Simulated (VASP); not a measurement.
# Zr8N in VASP: single point with PBE+D3(BJ)

Aim: the single point of Zr8N with PBE+D3(BJ).

All numbers are computed with VASP 6.6.1; they aren't measurements. Logs are shortened: lines on timing, memory, paths and dates and some standing lists are left out, and cuts for length are marked.

### Step 1. The cell of the first run

The cell holds a slab with vacuum, 18 atoms: a = 6.366 Å, b = 6.366 Å, c = 26.339 Å, α = 90.00°, β = 90.00°, γ = 120.00°.

### Step 2. Single point, PBE+D3(BJ)

INCAR reads:

```
SYSTEM = Zr8N
PREC = Accurate
ENCUT = 520
EDIFF = 1E-6
ISMEAR = 0
SIGMA = 0.1
LREAL = Auto
LASPH = .True.
NELM = 80
ALGO = Fast
ISIF = 2
LWAVE = .False.
LCHARG = .True.
LDIPOL = .True.
IDIPOL = 3
DIPOL = 0.5 0.5 0.331
GGA = PE
IVDW = 12
LELF = .True.
LVHAR = .True.
LVACPOTAV = .True.
NBANDS = 116
```

KPOINTS reads:

```
regular mesh
0
Gamma
  6 6 1
  0 0 0
```

POSCAR reads:

```
Zr8N
1.0
    6.3664247930      0.0000000000      0.0000000000
   -3.1832123965      5.5134856020      0.0000000000
    0.0000000000      0.0000000000     26.3387889958
Zr N
16 2
Direct
    0.3333333333      0.1666666667      0.1518672708
    0.3333333333      0.6666666667      0.1518672708
    0.8333333333      0.1666666667      0.1518672708
    0.8333333333      0.6666666667      0.1518672708
    0.1666666667      0.3333333333      0.2489701510
    0.1666666667      0.8333333333      0.2489701510
    0.6666666667      0.3333333333      0.2489701510
    0.6666666667      0.8333333333      0.2489701510
    0.3333333333      0.1666666667      0.3487109194
    0.3333333333      0.6666666667      0.3487109194
    0.8333333333      0.1666666667      0.3487109194
    0.8333333333      0.6666666667      0.3487109194
    0.1666666667      0.3333333333      0.4418877799
    0.1666666667      0.8333333333      0.4418877799
    0.6666666667      0.3333333333      0.4418877799
    0.6666666667      0.8333333333      0.4418877799
    0.3333333333      0.4166666667      0.5785683236
    0.3333333333      0.4166666667      0.6203318231
```

Potentials or basis: VASP PAW PBE potentials, release 64 (Zr_sv, N).

The run is started by

```console
> cat potpaw_PBE.64/Zr_sv/POTCAR potpaw_PBE.64/N/POTCAR > POTCAR
> mpirun -np 1 vasp_std > vasp.out
```

OUTCAR:

```text
SYSTEM = Zr8N
   PREC = Accurate
   ENCUT = 520
   EDIFF = 1E-6
   ISMEAR = 0
   LREAL = Auto
   LASPH = .True.
   NELM = 80
   ISIF = 2
   GGA = PE
   IVDW = 12
 IVDW          = 12

 ion  position               nearest neighbor table
   1  0.333  0.167  0.152-   5 3.15   6 3.15   7 3.15   4 3.18   2 3.18   2 3.18   4 3.18   3 3.18
                             3 3.18
   2  0.333  0.667  0.152-   6 3.15   5 3.15   8 3.15   3 3.18   1 3.18   1 3.18   3 3.18   4 3.18
                             4 3.18
   3  0.833  0.167  0.152-   7 3.15   8 3.15   5 3.15   4 3.18   2 3.18   4 3.18   2 3.18   1 3.18
                             1 3.18
   4  0.833  0.667  0.152-   8 3.15   7 3.15   6 3.15   3 3.18   1 3.18   3 3.18   1 3.18   2 3.18
                             2 3.18
   5  0.167  0.333  0.249-   1 3.15   2 3.15   3 3.15   6 3.18   8 3.18   6 3.18   8 3.18   7 3.18
                             7 3.18   9 3.21  10 3.21  11 3.21
   6  0.167  0.833  0.249-   2 3.15   1 3.15   4 3.15   5 3.18   7 3.18   5 3.18   7 3.18   8 3.18
                             8 3.18  10 3.21   9 3.21  12 3.21
   7  0.667  0.333  0.249-   3 3.15   4 3.15   1 3.15   6 3.18   8 3.18   8 3.18   6 3.18   5 3.18
                             5 3.18  11 3.21  12 3.21   9 3.21
   8  0.667  0.833  0.249-   4 3.15   3 3.15   2 3.15   5 3.18   7 3.18   7 3.18   5 3.18   6 3.18
                             6 3.18  12 3.21  11 3.21  10 3.21
   9  0.333  0.167  0.349-  13 3.07  14 3.07  15 3.07  12 3.18  10 3.18  10 3.18  12 3.18  11 3.18
                            11 3.18   5 3.21   6 3.21   7 3.21
  10  0.333  0.667  0.349-  14 3.07  13 3.07  16 3.07  11 3.18   9 3.18   9 3.18  11 3.18  12 3.18
                            12 3.18   6 3.21   5 3.21   8 3.21
  11  0.833  0.167  0.349-  15 3.07  16 3.07  13 3.07  12 3.18  10 3.18  12 3.18  10 3.18   9 3.18
                             9 3.18   7 3.21   8 3.21   5 3.21
  12  0.833  0.667  0.349-  16 3.07  15 3.07  14 3.07  11 3.18   9 3.18  11 3.18   9 3.18  10 3.18
                            10 3.18   8 3.21   7 3.21   6 3.21
  13  0.167  0.333  0.442-   9 3.07  10 3.07  11 3.07  14 3.18  16 3.18  14 3.18  16 3.18  15 3.18
                            15 3.18
  14  0.167  0.833  0.442-  10 3.07   9 3.07  12 3.07  13 3.18  15 3.18  13 3.18  15 3.18  16 3.18
                            16 3.18
  15  0.667  0.333  0.442-  11 3.07  12 3.07   9 3.07  14 3.18  16 3.18  16 3.18  14 3.18  13 3.18
                            13 3.18
  16  0.667  0.833  0.442-  12 3.07  11 3.07  10 3.07  13 3.18  15 3.18  15 3.18  13 3.18  14 3.18
                            14 3.18
  17  0.333  0.417  0.579-  18 1.10
  18  0.333  0.417  0.620-  17 1.10

  LATTYP: Found a hexagonal cell.
 ALAT       =     6.3664247930
 C/A-ratio  =     4.1371397373

  Lattice vectors:

 A1 = (   6.3664247930,   0.0000000000,   0.0000000000)
 A2 = (  -3.1832123965,   5.5134856020,   0.0000000000)
 A3 = (   0.0000000000,   0.0000000000,  26.3387889958)

Analysis of symmetry for initial positions (statically):
=====================================================================
 Subroutine PRICEL returns:
 Original cell was already a primitive cell.

 Routine SETGRP: Setting up the symmetry group for a
 hexagonal supercell.

 Subroutine GETGRP returns: Found  2 space group operations
 (whereof  1 operations were pure point group operations)
 out of a pool of 24 trial point group operations.

The static configuration has the point symmetry C_1 .
 The point group associated with its full space group is C_1h.

Analysis of symmetry for dynamics (positions and initial velocities):
=====================================================================
 Subroutine PRICEL returns:
 Original cell was already a primitive cell.

 Routine SETGRP: Setting up the symmetry group for a
 hexagonal supercell.

 Subroutine GETGRP returns: Found  2 space group operations
 (whereof  1 operations were pure point group operations)
 out of a pool of 24 trial point group operations.

The dynamic configuration has the point symmetry C_1 .
 The point group associated with its full space group is C_1h.

 Subroutine INISYM returns: Found  2 space group operations
 (whereof  1 operations are pure point group operations),
 and found     1 'primitive' translations

----------------------------------------------------------------------------------------

                                     Primitive cell

  volume of cell :     924.5229

  direct lattice vectors                    reciprocal lattice vectors
     6.366424793  0.000000000  0.000000000     0.157074030  0.090686734  0.000000000
    -3.183212397  5.513485602  0.000000000     0.000000000  0.181373467  0.000000000
[... 69 lines left out ...]

 Found     13 irreducible k-points:

 Following reciprocal coordinates:
            Coordinates               Weight
  0.000000  0.000000  0.000000      1.000000
  0.166667  0.000000  0.000000      2.000000
  0.000000  0.166667  0.000000      4.000000
  0.333333  0.000000  0.000000      2.000000
  0.000000  0.333333  0.000000      4.000000
  0.500000  0.000000  0.000000      1.000000
  0.000000  0.500000  0.000000      2.000000
  0.166667  0.166667  0.000000      4.000000
 -0.166667  0.333333  0.000000      2.000000
  0.333333  0.166667  0.000000      4.000000
 -0.166667  0.500000  0.000000      4.000000
  0.500000  0.333333  0.000000      4.000000
  0.333333  0.333333  0.000000      2.000000
   k-points           NKPTS =     13   k-points in BZ     NKDIM =     13   number of bands    NBANDS=    116
   number of dos      NEDOS =    301   number of ions     NIONS =     18
   total plane-waves  NPLWV = 451584
   dimension x,y,z NGX =    48 NGY =   48 NGZ =  196
   dimension x,y,z NGXF=    96 NGYF=   96 NGZF=  392
   ions per type =              16   2
   NGX,Y,Z   is equivalent  to a cutoff of  12.53, 12.53, 12.37 a.u.
   NGXF,Y,Z  is equivalent  to a cutoff of  25.07, 25.07, 24.74 a.u.
 SYSTEM =  Zr8N
   PREC   = accura    normal or accurate (medium, high low for compatibility)
   ISTART =      0    job   : 0-new  1-cont  2-samecut
   ICHARG =      2    charge: 1-file 2-atom 10-const
   ISPIN  =      1    spin polarized calculation?
   LNONCOLLINEAR =      F non collinear calculations
   LSORBIT =      F    spin-orbit coupling
   LASPH  =      T    aspherical Exc in radial PAW
   ENCUT  =  520.0 eV  38.22 Ry    6.18 a.u.  11.84 11.84 48.97*2*pi/ulx,y,z
   NELM   =     80;   NELMIN=  2; NELMDL= -5     # of ELM steps
   EDIFF  = 0.1E-05   stopping-criterion for ELM
   LREAL  =      T    real-space projection
   EDIFFG = 0.1E-04   stopping-criterion for IOM
   NSW    =      0    number of steps for IOM
   IBRION =     -1    ionic relax: 0-MD 1-quasi-New 2-CG
   NFREE  =      0    steps in history (QN), initial steepest desc. (CG)
   ISIF   =      2    stress and relaxation
   ISYM   =      2    0-nonsym 1-usesym 2-fastsym
   POTIM  = 0.5000    time-step for ionic-motion
   TEBEG  =    0.0;   TEEND  =   0.0 temperature during run
   PSTRESS=    0.0 pullay stress
   NELECT =     202.0000    total number of electrons
   NUPDOWN=      -1.0000    fix difference up-down
   EMIN   =  10.00;   EMAX   =-10.00  energy-range for DOS
   EFERMI =   0.00;   METHOD = LEGACY
   ISMEAR =     0;   SIGMA  =   0.10  broadening in eV -4-tet -1-fermi 0-gaus
   EFERMI_NEDOS =   21; number of points for ismear=-14 and -15
   IALGO  =     68    algorithm
   IMIX   =      4    mixing-type and parameters
     AMIX     =   0.40;   BMIX     =  1.00
     AMIX_MAG =   1.60;   BMIX_MAG =  1.00
  volume/ion in A,a.u.               =      51.36       346.61
  Fermi-wavevector in a.u.,A,eV,Ry     =   0.986021  1.863309 13.228087  0.972237
  Thomas-Fermi vector in A             =   2.117371
   LORBIT       =      0    0 simple, 1 ext, 2 COOP (PROOUT), +10 PAW based schemes
   GGA     = PE    functional components
   LHFCALC =     F    Hartree Fock is set to
   AEXX    =    0.0000 exact exchange contribution
   IVDW    =    12    specifies the selected vdW correction
   LEPSILON=     F    determine dielectric tensor
   LRPA    =     F    only Hartree local field effects (RPA)
 non-spin polarized calculation
 RMM-DIIS sequential band-by-band and
 Gauss-broadening in eV      SIGMA  =   0.10
  energy-cutoff  :      520.00
  volume of cell :      924.52
 maximum number of plane-waves:     24930
   NGX = 23   NGY = 23   NGZ = 97

 dipolmoment           0.000000      0.000000      0.205072 electrons x Angstroem

 number of electron     202.0000001 magnetization

 dipolmoment           0.000000      0.000000     -0.023172 electrons x Angstroem

 Free energy of the ion-electron system (eV)
  ---------------------------------------------------
  ext. energy  EPLUGINS =         0.00000000
  ---------------------------------------------------
  free energy    TOTEN  =      -145.68491937 eV

  energy without entropy =     -145.53921637  energy(sigma->0) =     -145.61206787

 E-fermi :   1.4147     XC(G=0):  -5.5050

 val. band max:        1.3903099543   @ k =   0.1667   0.1667   0.0000
 cond. band min:       1.4213350667   @ k =   0.0000   0.5000   0.0000
 fundamental gap:      0.0310251124
 Fermi energy:         1.4147220851

 k-point     1 :       0.0000    0.0000    0.0000
  band No.  band energies     occupation
      1     -47.5395      2.00000
      2     -47.4962      2.00000
      3     -47.4358      2.00000
      4     -47.4355      2.00000
      5     -47.4343      2.00000
      6     -47.3940      2.00000
[... 1497 lines left out ...]
    112       1.6967      0.00007
    113       1.8712      0.00000
 [bands above 113 left out]

------------------------ aborting loop because EDIFF is reached ----------------------------------------

 Edisp (eV)   -6.66309

 E8    (eV) :    -3.5030

  FORCE on cell =-STRESS in cart. coord.  units (eV):
  Direction    XX          YY          ZZ          XY          YZ          ZX
  --------------------------------------------------------------------------------------
  -------------------------------------------------------------------------------------
  Total      -6.80638    -6.78362    -2.03782    -0.01971    -0.04950    -0.08573
  in kB     -11.79530   -11.75586    -3.53149    -0.03416    -0.08578    -0.14857
  external pressure =       -9.03 kB  Pullay stress =        0.00 kB

 VOLUME and BASIS-vectors are now :
 -----------------------------------------------------------------------------
  energy-cutoff  :      520.00
  volume of cell :      924.52
      direct lattice vectors                 reciprocal lattice vectors
     6.366424793  0.000000000  0.000000000     0.157074030  0.090686734  0.000000000
    -3.183212397  5.513485602  0.000000000     0.000000000  0.181373467  0.000000000
     0.000000000  0.000000000 26.338788996     0.000000000  0.000000000  0.037966818

 POSITION                                       TOTAL-FORCE (eV/Angst)
 -----------------------------------------------------------------------------------
      1.59161      0.91891      4.00000         0.000985     -0.008102      0.399159
     -0.00000      3.67566      4.00000        -0.006524      0.004904      0.399159
      4.77482      0.91891      4.00000        -0.001535     -0.000886      0.396376
      3.18321      3.67566      4.00000         0.005646      0.003260      0.401653
      0.00000      1.83783      6.55757        -0.005423     -0.003131     -0.446432
     -1.59161      4.59457      6.55757        -0.001077     -0.000622     -0.415269
[... 10 lines left out ...]
      0.79580      2.29729     15.23879        -0.054860     -0.031674     -2.269383
      0.79580      2.29729     16.33879         0.019786      0.011424      2.228766
 -----------------------------------------------------------------------------------
    total drift:                               -0.000197     -0.000103      0.000270

  FREE ENERGIE OF THE ION-ELECTRON SYSTEM (eV)
  ---------------------------------------------------
  free  energy   TOTEN  =      -152.3480108693 eV

  energy  without entropy=     -152.2023078642  energy(sigma->0) =     -152.27515937

 vacuum level on the upper side and lower side of the slab         5.501         5.620
```

It took 2.7 h on 1 thread of Oxide Virtual Turin-like, shared host; peak memory 1.4 GiB.

Results:

* Free energy: -152.3480 eV
* Largest force: 2.270 eV/Å
* Band gap on the k mesh: zero (bands 101 and 102 overlap by 1.13 eV)
* Dispersion energy per atom: -0.370 eV

Forces on the atoms (eV/Å):
```
Zr   0.001 -0.008  0.399
Zr  -0.007  0.005  0.399
Zr  -0.002 -0.001  0.396
Zr   0.006  0.003  0.402
Zr  -0.005 -0.003 -0.446
Zr  -0.001 -0.001 -0.415
Zr   0.006 -0.001 -0.436
Zr   0.002  0.006 -0.436
Zr  -0.004  0.021  0.070
Zr   0.016 -0.014  0.070
Zr  -0.003 -0.002  0.042
Zr  -0.015 -0.009  0.055
Zr   0.012  0.007  0.102
Zr  -0.001 -0.001 -0.063
Zr   0.024 -0.007 -0.050
Zr   0.006  0.024 -0.050
N   -0.055 -0.032 -2.269
N    0.020  0.011  2.229
```

Caveat: the standard files for N, O and F lose accuracy on very short bonds.

The gap in the log of VASP goes by the Fermi energy; the results here count the filled bands.